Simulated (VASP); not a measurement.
# Al (P6_3/mmc) in VASP: a series of runs, part 2 of 2

VASP 6.6.1. Earlier steps stand in the parts before.

### Step 5. Single point, PBEsol

This run uses another cell than the first one, of 14.72 Å³/atom.

INCAR

```
SYSTEM = Al
PREC = Accurate
ENCUT = 500
EDIFF = 1E-6
ISMEAR = 0
SIGMA = 0.15
LREAL = .False.
LASPH = .True.
NELM = 120
ALGO = Normal
ISIF = 2
LWAVE = .False.
LCHARG = .True.
GGA = PS
LELF = .True.
LVHAR = .True.
NBANDS = 10
GGA_COMPAT = .False.
```

KPOINTS

```
regular mesh
0
Gamma
  24 24 14
  0 0 0
```

POSCAR

```
Al
1.0
    2.7075666717      0.0000000000      0.0000000000
   -1.3537833358      2.3448215201      0.0000000000
    0.0000000000      0.0000000000      4.6373162797
Al
2
Direct
    0.6666666667      0.3333333333      0.7500000000
    0.3333333333      0.6666666667      0.2500000000
```

Potentials or basis: VASP PAW PBE potentials, release 64 (Al).

Run with:

```sh
> cat potpaw_PBE.64/Al/POTCAR > POTCAR
> mpirun -np 1 vasp_std > vasp.out
```

OUTCAR:

```text
SYSTEM = Al
   PREC = Accurate
   ENCUT = 500
   EDIFF = 1E-6
   ISMEAR = 0
   LREAL = .False.
   LASPH = .True.
   NELM = 120
   ISIF = 2
   GGA = PS

 ion  position               nearest neighbor table
   1  0.667  0.333  0.750-   2 2.80   2 2.80   2 2.80   2 2.80   2 2.80   2 2.80
   2  0.333  0.667  0.250-   1 2.80   1 2.80   1 2.80   1 2.80   1 2.80   1 2.80

  LATTYP: Found a hexagonal cell.
 ALAT       =     2.7075666717
 C/A-ratio  =     1.7127246868

  Lattice vectors:

 A1 = (   2.7075666717,   0.0000000000,   0.0000000000)
 A2 = (  -1.3537833358,   2.3448215201,   0.0000000000)
 A3 = (   0.0000000000,   0.0000000000,   4.6373162797)

Analysis of symmetry for initial positions (statically):
=====================================================================
 Subroutine PRICEL returns:
 Original cell was already a primitive cell.

 Routine SETGRP: Setting up the symmetry group for a
 hexagonal supercell.

 Subroutine GETGRP returns: Found 24 space group operations
 (whereof 12 operations were pure point group operations)
 out of a pool of 24 trial point group operations.

The static configuration has the point symmetry D_3d.
 The point group associated with its full space group is D_6h.

Analysis of symmetry for dynamics (positions and initial velocities):
=====================================================================
 Subroutine PRICEL returns:
 Original cell was already a primitive cell.

 Routine SETGRP: Setting up the symmetry group for a
 hexagonal supercell.

 Subroutine GETGRP returns: Found 24 space group operations
 (whereof 12 operations were pure point group operations)
 out of a pool of 24 trial point group operations.

The dynamic configuration has the point symmetry D_3d.
 The point group associated with its full space group is D_6h.

 Subroutine INISYM returns: Found 24 space group operations
 (whereof 12 operations are pure point group operations),
 and found     1 'primitive' translations

----------------------------------------------------------------------------------------

                                     Primitive cell

  volume of cell :      29.4412

  direct lattice vectors                    reciprocal lattice vectors
     2.707566672  0.000000000  0.000000000     0.369335319  0.213235846  0.000000000
    -1.353783336  2.344821520  0.000000000     0.000000000  0.426471692  0.000000000
     0.000000000  0.000000000  4.637316280     0.000000000  0.000000000  0.215641966

  length of vectors
     2.707566672  2.707566672  4.637316280     0.426471692  0.426471692  0.215641966

  position of ions in fractional coordinates (direct lattice)
     0.666666667  0.333333333  0.750000000
     0.333333333  0.666666667  0.250000000

  ion indices of the primitive-cell ions
   primitive index   ion index
                 1           1
                 2           2

----------------------------------------------------------------------------------------

 KPOINTS: regular mesh

Automatic generation of k-mesh.
 Grid dimensions read from file:
 generate k-points for:   24   24   14

 Generating k-lattice:

  Cartesian coordinates                     Fractional coordinates (reciprocal lattice)
[... 39 lines left out ...]
  0.416667  0.041667  0.000000     12.000000
  0.458333  0.041667  0.000000     12.000000
 [... further k-points ...]
   k-points           NKPTS =    488   k-points in BZ     NKDIM =    488   number of bands    NBANDS=     10
   number of dos      NEDOS =    301   number of ions     NIONS =      2
   total plane-waves  NPLWV =  14400
   dimension x,y,z NGX =    20 NGY =   20 NGZ =   36
   dimension x,y,z NGXF=    40 NGYF=   40 NGZF=   72
   ions per type =               2
   NGX,Y,Z   is equivalent  to a cutoff of  12.28, 12.28, 12.91 a.u.
   NGXF,Y,Z  is equivalent  to a cutoff of  24.56, 24.56, 25.81 a.u.
 SYSTEM =  Al
   PREC   = accura    normal or accurate (medium, high low for compatibility)
   ISTART =      0    job   : 0-new  1-cont  2-samecut
   ICHARG =      2    charge: 1-file 2-atom 10-const
   ISPIN  =      1    spin polarized calculation?
   LNONCOLLINEAR =      F non collinear calculations
   LSORBIT =      F    spin-orbit coupling
   LASPH  =      T    aspherical Exc in radial PAW
   ENCUT  =  500.0 eV  36.75 Ry    6.06 a.u.   4.94  4.94  8.45*2*pi/ulx,y,z
   NELM   =    120;   NELMIN=  2; NELMDL= -5     # of ELM steps
   EDIFF  = 0.1E-05   stopping-criterion for ELM
   LREAL  =      F    real-space projection
   EDIFFG = 0.1E-04   stopping-criterion for IOM
   NSW    =      0    number of steps for IOM
   IBRION =     -1    ionic relax: 0-MD 1-quasi-New 2-CG
   NFREE  =      0    steps in history (QN), initial steepest desc. (CG)
   ISIF   =      2    stress and relaxation
   ISYM   =      2    0-nonsym 1-usesym 2-fastsym
   POTIM  = 0.5000    time-step for ionic-motion
   TEBEG  =    0.0;   TEEND  =   0.0 temperature during run
   PSTRESS=    0.0 pullay stress
   NELECT =       6.0000    total number of electrons
   NUPDOWN=      -1.0000    fix difference up-down
   EMIN   =  10.00;   EMAX   =-10.00  energy-range for DOS
   EFERMI =   0.00;   METHOD = LEGACY
   ISMEAR =     0;   SIGMA  =   0.15  broadening in eV -4-tet -1-fermi 0-gaus
   EFERMI_NEDOS =   21; number of points for ismear=-14 and -15
   IALGO  =     38    algorithm
   IMIX   =      4    mixing-type and parameters
     AMIX     =   0.40;   BMIX     =  1.00
     AMIX_MAG =   1.60;   BMIX_MAG =  1.00
  volume/ion in A,a.u.               =      14.72        99.34
  Fermi-wavevector in a.u.,A,eV,Ry     =   0.963400  1.820562 12.628108  0.928140
  Thomas-Fermi vector in A             =   2.092942
   LORBIT       =      0    0 simple, 1 ext, 2 COOP (PROOUT), +10 PAW based schemes
   GGA     = PS    functional components
   LHFCALC =     F    Hartree Fock is set to
   AEXX    =    0.0000 exact exchange contribution
   IVDW    =     0    specifies the selected vdW correction
   LEPSILON=     F    determine dielectric tensor
   LRPA    =     F    only Hartree local field effects (RPA)
 non-spin polarized calculation
 Gauss-broadening in eV      SIGMA  =   0.15
  energy-cutoff  :      500.00
  volume of cell :       29.44
 maximum number of plane-waves:       771
 NGX is ok and might be reduce to    20

 number of electron       6.0000000 magnetization

 Free energy of the ion-electron system (eV)
  ---------------------------------------------------
  ext. energy  EPLUGINS =         0.00000000
  ---------------------------------------------------
  free energy    TOTEN  =        -8.01897214 eV

  energy without entropy =       -8.01057088  energy(sigma->0) =       -8.01477151

 E-fermi :   9.1750     XC(G=0): -10.6805

 val. band max:        9.1723893908   @ k =   0.2500   0.2500   0.2857
 cond. band min:       9.1773994006   @ k =   0.3333   0.3333   0.3571
 fundamental gap:      0.0050100098
 Fermi energy:         9.1750362871

 k-point     1 :       0.0000    0.0000    0.0000
  band No.  band energies     occupation
      1      -2.7547      2.00000
      2       3.8643      2.00000
      3       4.0447      2.00000
      4      21.0988      0.00000
      5      21.4350      0.00000
      6      21.4350      0.00000
      7      21.5479      0.00000
      8      21.5479      0.00000
      9      23.3145      0.00000
     10      25.0654      0.00000
[... 287 lines left out ...]
 k-point    24 :       0.4583    0.0417    0.0000
  band No.  band energies     occupation
      1       3.2899      2.00000
      2       4.3361      2.00000
      3       9.5325      0.00075
      4       9.9104      0.00000
      5      10.7779      0.00000
      6      11.1326      0.00000
      7      15.2561      0.00000
      8      18.6000      0.00000
      9      20.8941      0.00000
     10      21.1250      0.00000

 [... further k-points ...]

------------------------ aborting loop because EDIFF is reached ----------------------------------------

  FORCE on cell =-STRESS in cart. coord.  units (eV):
  Direction    XX          YY          ZZ          XY          YZ          ZX
  --------------------------------------------------------------------------------------
  -------------------------------------------------------------------------------------
  Total        2.2365444      2.2365444      1.3557462      0.0000000      0.0000000      0.0000000
  in kB      121.7117306    121.7117306     73.7790936      0.0000000      0.0000000      0.0000000
  external PRESSURE =     105.7341849 kB  Pullay stress =       0.0000000 kB

 VOLUME and BASIS-vectors are now :
 -----------------------------------------------------------------------------
  energy-cutoff  :      500.00
  volume of cell :       29.44
      direct lattice vectors                 reciprocal lattice vectors
     2.707566672  0.000000000  0.000000000     0.369335319  0.213235846  0.000000000
    -1.353783336  2.344821520  0.000000000     0.000000000  0.426471692  0.000000000
     0.000000000  0.000000000  4.637316280     0.000000000  0.000000000  0.215641966

 POSITION                                       TOTAL-FORCE (eV/Angst)
 -----------------------------------------------------------------------------------
      1.35378      0.78161      3.47799         0.000000     -0.000000      0.000000
     -0.00000      1.56321      1.15933        -0.000000      0.000000      0.000000
 -----------------------------------------------------------------------------------
    total drift:                               -0.000000      0.000000     -0.000000

  FREE ENERGIE OF THE ION-ELECTRON SYSTEM (eV)
  ---------------------------------------------------
  free  energy   TOTEN  =        -8.0189721357 eV

  energy  without entropy=       -8.0105708761  energy(sigma->0) =       -8.01477151
```

Run time: 94 s. Hardware: 1 thread of Intel Xeon 8259CL, shared host; peak memory 0.22 GiB.

What came out:

| Item | Value |
| --- | --- |
| Free energy | -8.0190 eV |
| Pressure | 10.6 GPa |
| Band gap on the k mesh | zero (bands 3 and 4 overlap by 7.22 eV) |

Levels at points of the mesh, in eV from the Fermi level:
| k point | band 1 | band 2 | band 3 | band 4 | band 5 | band 6 | band 7 | band 8 |
| --- | --- | --- | --- | --- | --- | --- | --- | --- |
| (0.00, 0.00, 0.00) | -11.93 | -5.31 | -5.13 | 11.92 | 12.26 | 12.26 | 12.37 | 12.37 |
| (0.50, 0.00, 0.00) | -5.42 | -5.38 | 0.60 | 0.92 | 1.28 | 1.74 | 6.79 | 8.59 |
| (0.00, 0.00, 0.50) | -10.22 | -10.22 | 2.77 | 2.77 | 13.11 | 13.11 | 13.11 | 13.11 |
| (0.50, 0.00, 0.50) | -4.20 | -4.20 | -3.22 | -3.22 | 7.70 | 7.70 | 8.22 | 8.22 |

Caveat: the cell stands under pressure; the PAW data sets were made with another functional, which shifts forces and pressure a little.

### Step 6. Overview

```csv
cell,smearing,gap on the mesh (eV),pressure (GPa)
"a = 2.921, b = 2.921, c = 4.521 Å, angles 90.0, 90.0, 120.0°, 2 atoms",tetrahedron,none,-1.6
"a = 2.850, b = 2.850, c = 4.869 Å, angles 90.0, 90.0, 120.0°, 2 atoms",gaussian 0.15 eV,none,-3.3
"a = 2.708, b = 2.708, c = 4.405 Å, angles 90.0, 90.0, 120.0°, 2 atoms",gaussian 0.15 eV,none,17.1
"a = 2.708, b = 2.708, c = 4.637 Å, angles 90.0, 90.0, 120.0°, 2 atoms",gaussian 0.15 eV,none,10.6
```

Alike in all rows: task single point; level PBEsol; potentials or basis VASP PAW PBE potentials, release 64 (Al); no spin polarisation; k mesh 24 × 24 × 14; cutoff (eV) 500.

Caveats: the PAW data sets were made with another functional, which shifts forces and pressure a little; the cell stands under pressure (at least some runs); tetrahedron occupations give inexact forces and stress in metals (at least some runs); the cell stands under tension (at least some runs).

Total energies depend on the potentials used, so only differences within one code and one set of settings carry meaning.

The gap in the log of VASP goes by the Fermi energy; the results here count the filled bands.